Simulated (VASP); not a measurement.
# Si3O5 (C2) in VASP: single point with PBE

Aim: the single point of Si3O5 with PBE.

All numbers are computed with VASP 6.6.1; they aren't measurements. Logs are shortened: lines on timing, memory, paths and dates and some standing lists are left out, and cuts for length are marked.

**1. The cell of the first run**

The structure is monoclinic, space group C2 (No. 5). Conventional cell: a = 6.961 Å, b = 7.951 Å, c = 5.284 Å, α = 90.00°, β = 101.58°, γ = 90.00°. Si (site symmetry 2) has 4 O at 1.61 to 1.62 Å within 2.1 Å. Si (site symmetry 1) has 3 O at 1.61 to 1.62 Å within 2.1 Å. O (site symmetry 1) has 2 Si at 1.62 Å within 2.2 Å. O (site symmetry 1) has 2 Si at 1.61 Å within 2.1 Å. Within 2.1 Å of O (site symmetry 2) lie 2 Si at 1.61 Å.

**2. Single point, PBE**

Input file INCAR:

```
  ALGO = Normal
  EDIFF = 1E-7
  ENCUT = 520
  GGA = PE
  ISIF = 2
  ISMEAR = 0
  LASPH = True
  LCHARG = True
  LELF = True
  LREAL = False
  LVHAR = True
  LWAVE = False
  NBANDS = 31
  NELM = 100
  PREC = Accurate
  SIGMA = 0.01
```

Input file KPOINTS:

```
k-points
0
Gamma
  6 6 6
```

Input file POSCAR:

```
Si3O5
1.0
    3.9755720963      2.2952976200      2.6165425814
   -3.9755720963      2.2952976200      2.6165425814
    0.0000000000     -4.5905952400      2.6165425814
Si O
3 5
Direct
    0.7156709200      0.2843290800      0.5000000000
    0.5000000000      0.7156709200      0.2843290800
    0.2843290800      0.5000000000      0.7156709200
    0.5000000000      0.3094882300      0.6905117700
    0.6905117700      0.5000000000      0.3094882300
    0.0000000000      0.3335183350      0.6664816650
    0.6664816650      0.0000000000      0.3335183350
    0.3335183350      0.6664816650      0.0000000000
```

Potentials or basis: VASP PAW PBE potentials, release 64 (Si, O).

Run with:

```console
$ cat potpaw_PBE.64/Si/POTCAR potpaw_PBE.64/O/POTCAR > POTCAR
$ mpirun -np 1 vasp_std > vasp.out
```

OUTCAR:

```text
EDIFF = 1E-7
   ENCUT = 520
   GGA = PE
   ISIF = 2
   ISMEAR = 0
   LASPH = True
   LREAL = False
   NELM = 100
   PREC = Accurate

 ion  position               nearest neighbor table
   1  0.716  0.284  0.500-   6 1.61   7 1.61   4 1.62   5 1.62   2 2.97   3 2.97   3 3.08   2 3.08

   2  0.500  0.716  0.284-   7 1.61   8 1.61   5 1.62   1 2.97   3 2.97   1 3.08   3 3.08
   3  0.284  0.500  0.716-   6 1.61   8 1.61   4 1.62   1 2.97   2 2.97   1 3.08   2 3.08
   4  0.500  0.309  0.691-   3 1.62   1 1.62
   5  0.691  0.500  0.309-   2 1.62   1 1.62
   6  0.000  0.334  0.666-   1 1.61   3 1.61
   7  0.666  0.000  0.334-   1 1.61   2 1.61
   8  0.334  0.666  0.000-   2 1.61   3 1.61

  LATTYP: Found a trigonal (rhomboedric) cell.
 ALAT       =     5.2839246529
 COS(alpha) =    -0.1321814394

  Lattice vectors:

 A1 = (   3.9755720963,   2.2952976200,   2.6165425814)
 A2 = (  -3.9755720963,   2.2952976200,   2.6165425814)
 A3 = (   0.0000000000,  -4.5905952400,   2.6165425814)

Analysis of symmetry for initial positions (statically):
=====================================================================
 Subroutine PRICEL returns:
 Original cell was already a primitive cell.

 Routine SETGRP: Setting up the symmetry group for a
 trigonal (rhombohedral) supercell.

 Subroutine GETGRP returns: Found  2 space group operations
 (whereof  2 operations were pure point group operations)
 out of a pool of 12 trial point group operations.

The static configuration has the point symmetry C_2 .

Analysis of symmetry for dynamics (positions and initial velocities):
=====================================================================
 Subroutine PRICEL returns:
 Original cell was already a primitive cell.

 Routine SETGRP: Setting up the symmetry group for a
 trigonal (rhombohedral) supercell.

 Subroutine GETGRP returns: Found  2 space group operations
 (whereof  2 operations were pure point group operations)
 out of a pool of 12 trial point group operations.

The dynamic configuration has the point symmetry C_2 .

 Subroutine INISYM returns: Found  2 space group operations
 (whereof  2 operations are pure point group operations),
 and found     1 'primitive' translations

----------------------------------------------------------------------------------------

                                     Primitive cell

  volume of cell :     143.2576

  direct lattice vectors                    reciprocal lattice vectors
     3.975572096  2.295297620  2.616542581     0.125768063  0.072612225  0.127394576
    -3.975572096  2.295297620  2.616542581    -0.125768063  0.072612225  0.127394576
     0.000000000 -4.590595240  2.616542581     0.000000000 -0.145224450  0.127394576

  length of vectors
     5.283924653  5.283924653  5.283924653     0.193182605  0.193182605  0.193182605

  position of ions in fractional coordinates (direct lattice)
     0.715670920  0.284329080  0.500000000
     0.500000000  0.715670920  0.284329080
     0.284329080  0.500000000  0.715670920
     0.500000000  0.309488230  0.690511770
     0.690511770  0.500000000  0.309488230
     0.000000000  0.333518335  0.666481665
     0.666481665  0.000000000  0.333518335
     0.333518335  0.666481665  1.000000000

  ion indices of the primitive-cell ions
   primitive index   ion index
                 1           1
                 2           2
                 3           3
                 4           4
                 5           5
                 6           6
                 7           7
                 8           8

----------------------------------------------------------------------------------------

 KPOINTS: k-points

Automatic generation of k-mesh.
 Grid dimensions read from file:
 generate k-points for:    6    6    6

 Generating k-lattice:

  Cartesian coordinates                     Fractional coordinates (reciprocal lattice)
     0.020961344  0.012102037  0.021232429     0.166666667  0.000000000 -0.000000000
    -0.020961344  0.012102037  0.021232429     0.000000000  0.166666667 -0.000000000
     0.000000000 -0.024204075  0.021232429    -0.000000000 -0.000000000  0.166666667

  Length of vectors
     0.032197101  0.032197101  0.032197101

  Shift w.r.t. Gamma in fractional coordinates (k-lattice)
     0.000000000  0.000000000  0.000000000

 Subroutine IBZKPT returns following result:
 ===========================================

 Found     68 irreducible k-points:

 Following reciprocal coordinates:
            Coordinates               Weight
  0.000000  0.000000  0.000000      1.000000
  0.166667  0.000000 -0.000000      4.000000
 -0.000000 -0.000000  0.166667      2.000000
  0.333333 -0.000000 -0.000000      4.000000
 -0.000000 -0.000000  0.333333      2.000000
  0.500000  0.000000  0.000000      2.000000
[... 16 lines left out ...]
  0.500000  0.333333  0.000000      4.000000
  0.500000  0.000000 -0.333333      4.000000
 [... further k-points ...]
   k-points           NKPTS =     68   k-points in BZ     NKDIM =     68   number of bands    NBANDS=     31
   number of dos      NEDOS =    301   number of ions     NIONS =      8
   total plane-waves  NPLWV =  64000
   dimension x,y,z NGX =    40 NGY =   40 NGZ =   40
   dimension x,y,z NGXF=    80 NGYF=   80 NGZF=   80
   ions per type =               3   5
   NGX,Y,Z   is equivalent  to a cutoff of  12.59, 12.59, 12.59 a.u.
   NGXF,Y,Z  is equivalent  to a cutoff of  25.17, 25.17, 25.17 a.u.
 SYSTEM =  unknown system
   PREC   = accura    normal or accurate (medium, high low for compatibility)
   ISTART =      0    job   : 0-new  1-cont  2-samecut
   ICHARG =      2    charge: 1-file 2-atom 10-const
   ISPIN  =      1    spin polarized calculation?
   LNONCOLLINEAR =      F non collinear calculations
   LSORBIT =      F    spin-orbit coupling
   LASPH  =      T    aspherical Exc in radial PAW
   ENCUT  =  520.0 eV  38.22 Ry    6.18 a.u.   9.82  9.82  9.82*2*pi/ulx,y,z
   NELM   =    100;   NELMIN=  2; NELMDL= -5     # of ELM steps
   EDIFF  = 0.1E-06   stopping-criterion for ELM
   LREAL  =      F    real-space projection
   EDIFFG = 0.1E-05   stopping-criterion for IOM
   NSW    =      0    number of steps for IOM
   IBRION =     -1    ionic relax: 0-MD 1-quasi-New 2-CG
   NFREE  =      0    steps in history (QN), initial steepest desc. (CG)
   ISIF   =      2    stress and relaxation
   ISYM   =      2    0-nonsym 1-usesym 2-fastsym
   POTIM  = 0.5000    time-step for ionic-motion
   TEBEG  =    0.0;   TEEND  =   0.0 temperature during run
   PSTRESS=    0.0 pullay stress
   NELECT =      42.0000    total number of electrons
   NUPDOWN=      -1.0000    fix difference up-down
   EMIN   =  10.00;   EMAX   =-10.00  energy-range for DOS
   EFERMI =   0.00;   METHOD = LEGACY
   ISMEAR =     0;   SIGMA  =   0.01  broadening in eV -4-tet -1-fermi 0-gaus
   EFERMI_NEDOS =   21; number of points for ismear=-14 and -15
   IALGO  =     38    algorithm
   IMIX   =      4    mixing-type and parameters
     AMIX     =   0.40;   BMIX     =  1.00
     AMIX_MAG =   1.60;   BMIX_MAG =  1.00
  volume/ion in A,a.u.               =      17.91       120.84
  Fermi-wavevector in a.u.,A,eV,Ry     =   1.087557  2.055185 16.092702  1.182780
  Thomas-Fermi vector in A             =   2.223719
   LORBIT       =      0    0 simple, 1 ext, 2 COOP (PROOUT), +10 PAW based schemes
   GGA     = PE    functional components
   LHFCALC =     F    Hartree Fock is set to
   AEXX    =    0.0000 exact exchange contribution
   IVDW    =     0    specifies the selected vdW correction
   LEPSILON=     F    determine dielectric tensor
   LRPA    =     F    only Hartree local field effects (RPA)
 non-spin polarized calculation
 Gauss-broadening in eV      SIGMA  =   0.01
  energy-cutoff  :      520.00
  volume of cell :      143.26
 maximum number of plane-waves:      3880
   NGX = 19   NGY = 19   NGZ = 19

 number of electron      42.0000005 magnetization

 Free energy of the ion-electron system (eV)
  ---------------------------------------------------
  ext. energy  EPLUGINS =         0.00000000
  ---------------------------------------------------
  free energy    TOTEN  =       -59.92985411 eV

  energy without entropy =      -59.92985411  energy(sigma->0) =      -59.92985411

 E-fermi :   1.3823     XC(G=0):  -7.5506

 val. band max:        1.3001013375   @ k =   0.5000   0.5000   0.5000
 cond. band min:       3.9214020210   @ k =   0.0000   0.0000   0.5000
 fundamental gap:      2.6213006835
 Fermi energy:         1.3822621410

 k-point     1 :       0.0000    0.0000    0.0000
  band No.  band energies     occupation
      1     -20.2995      2.00000
      2     -19.0365      2.00000
      3     -18.9465      2.00000
      4     -18.5367      2.00000
      5     -18.3958      2.00000
      6      -9.5900      2.00000
[... 23 lines left out ...]
     30       9.6701      0.00000
     31       9.8402      0.00000

 k-point     2 :       0.1667    0.0000   -0.0000
  band No.  band energies     occupation
      1     -20.2529      2.00000
      2     -19.1883      2.00000
      3     -18.8436      2.00000
      4     -18.5506      2.00000
      5     -18.3954      2.00000
      6      -9.5923      2.00000
[... 23 lines left out ...]
     30       9.8597      0.00000
     31       9.9378      0.00000

 k-point     3 :      -0.0000   -0.0000    0.1667
  band No.  band energies     occupation
      1     -20.2618      2.00000
      2     -19.2626      2.00000
      3     -18.7629      2.00000
      4     -18.5321      2.00000
      5     -18.3890      2.00000
      6      -9.8165      2.00000
[... 703 lines left out ...]
     30      10.4241      0.00000
     31      10.5951      0.00000

 k-point    24 :       0.5000    0.0000   -0.3333
  band No.  band energies     occupation
      1     -20.0410      2.00000
      2     -19.4408      2.00000
      3     -18.8911      2.00000
      4     -18.5573      2.00000
      5     -18.3571      2.00000
      6      -9.4909      2.00000
[... 23 lines left out ...]
     30      10.3858      0.00000
     31      10.6668      0.00000

 [... further k-points ...]

------------------------ aborting loop because EDIFF is reached ----------------------------------------

  FORCE on cell =-STRESS in cart. coord.  units (eV):
  Direction    XX          YY          ZZ          XY          YZ          ZX
  --------------------------------------------------------------------------------------
  -------------------------------------------------------------------------------------
  Total        5.0842968     -3.2883784      5.3807575      0.0000000     -0.2974246      0.0000000
  in kB       56.8622154    -36.7768622     60.1777993      0.0000000     -3.3263640      0.0000000
  external PRESSURE =      26.7543842 kB  Pullay stress =       0.0000000 kB

 VOLUME and BASIS-vectors are now :
 -----------------------------------------------------------------------------
  energy-cutoff  :      520.00
  volume of cell :      143.26
      direct lattice vectors                 reciprocal lattice vectors
     3.975572096  2.295297620  2.616542581     0.125768063  0.072612225  0.127394576
    -3.975572096  2.295297620  2.616542581    -0.125768063  0.072612225  0.127394576
     0.000000000 -4.590595240  2.616542581     0.000000000 -0.145224450  0.127394576

 POSITION                                       TOTAL-FORCE (eV/Angst)
 -----------------------------------------------------------------------------------
      1.71483      0.00000      3.92481        -0.475053      0.000000     -0.000000
     -0.85742      1.48509      3.92481        -0.344353     -3.131976      0.041560
     -0.85742     -1.48509      3.92481        -0.344353      3.131976     -0.041560
      0.75739     -1.31184      3.92481         0.768048     -0.618756     -0.046751
      0.75739      1.31184      3.92481         0.768048      0.618756      0.046751
     -1.32593     -2.29402      2.61654         0.112084     -0.377269     -0.126934
      2.64965     -0.00127      2.61654         0.112084      0.377269      0.126934
     -1.32372      2.29530      2.61654        -0.596504      0.000000     -0.000000
 -----------------------------------------------------------------------------------
    total drift:                               -0.000428     -0.000000      0.000000

  FREE ENERGIE OF THE ION-ELECTRON SYSTEM (eV)
  ---------------------------------------------------
  free  energy   TOTEN  =       -59.9298541110 eV

  energy  without entropy=      -59.9298541110  energy(sigma->0) =      -59.92985411
```

It took 3.7 min on 1 thread of Intel Xeon Platinum 8488C (Sapphire Rapids), shared host; peak memory 0.36 GiB.

Results:

| Property | Result |
| --- | --- |
| Free energy | -59.9299 eV |
| Pressure | 2.7 GPa |
| Largest force | 3.151 eV/Å |
| Band gap on the k mesh | 2.62 eV (least direct gap 2.97 eV) |

Forces in eV/Å, atoms in the order of the input:
```
Si  -0.475  0.000  0.000
Si  -0.344 -3.132  0.042
Si  -0.344  3.132 -0.042
O    0.768 -0.619 -0.047
O    0.768  0.619  0.047
O    0.112 -0.377 -0.127
O    0.112  0.377  0.127
O   -0.597  0.000  0.000
```

Stress tensor (GPa, compression positive):
```
 5.69  0.00  0.00
 0.00 -3.68 -0.33
 0.00 -0.33  6.02
```

Caveat: the stress differs along the axes, from -4 to 6 GPa; forces of over 1 eV/Å act on the atoms, so gaps and moduli don't describe the material at rest. A k mesh can miss the band edges.
